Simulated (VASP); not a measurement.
Mg3CdTe4, 8 atoms in the cell. It takes space group P-4m2 (No. 115, tetragonal). The conventional cell has a = 4.488 Å, b = 4.488 Å, c = 12.619 Å, α = 90.00°, β = 90.00°, γ = 90.00°. Mg (site symmetry 2mm) has 4 Te at 2.73 Å within 3.6 Å. Mg (site symmetry -4m2) has 4 Te at 2.73 Å within 3.6 Å. Within 3.7 Å of Cd (site symmetry -4m2) lie 4 Te at 2.78 Å. Te (site symmetry 2mm) has 4 Mg at 2.73 Å within 3.6 Å. Te (site symmetry 2mm) has 2 Mg at 2.73 Å and 2 Cd at 2.78 Å within 3.6 Å. 

| Item | Value |
| --- | --- |
| Program | VASP 6.6.1 |
| Task | relaxation of shape and atoms at fixed volume |
| Functional | PBE |
| Potentials or basis | VASP PAW PBE potentials, release 64 (Mg, Cd, Te) |
| Cutoff | 600 eV |
| k mesh | 6 × 6 × 2 |
| Occupations | gaussian, width 0.02 eV |
| Spin | no spin polarisation |
| Dipole correction | no |
| Further INCAR settings | ALGO = Normal; EDIFF = 1e-07; IBRION = 2; EDIFFG = -0.01; NSW = 50; ISIF = 4 |

Potentials or basis: VASP PAW PBE potentials, release 64 (Mg, Cd, Te).

Command:

```sh
$ cat potpaw_PBE.64/Mg/POTCAR potpaw_PBE.64/Cd/POTCAR potpaw_PBE.64/Te/POTCAR > POTCAR
$ mpirun -np 1 vasp_std > vasp.out
```

Hardware: 1 thread of Intel Xeon 8259CL (shared host).

Task: Estimate the wall time of this run.

Result: Wall time 18 min on 1 thread of Intel Xeon 8259CL, with other jobs on the host, peak memory 0.51 GiB. Counts: scf iterations 48, k points 20, ion steps 7.
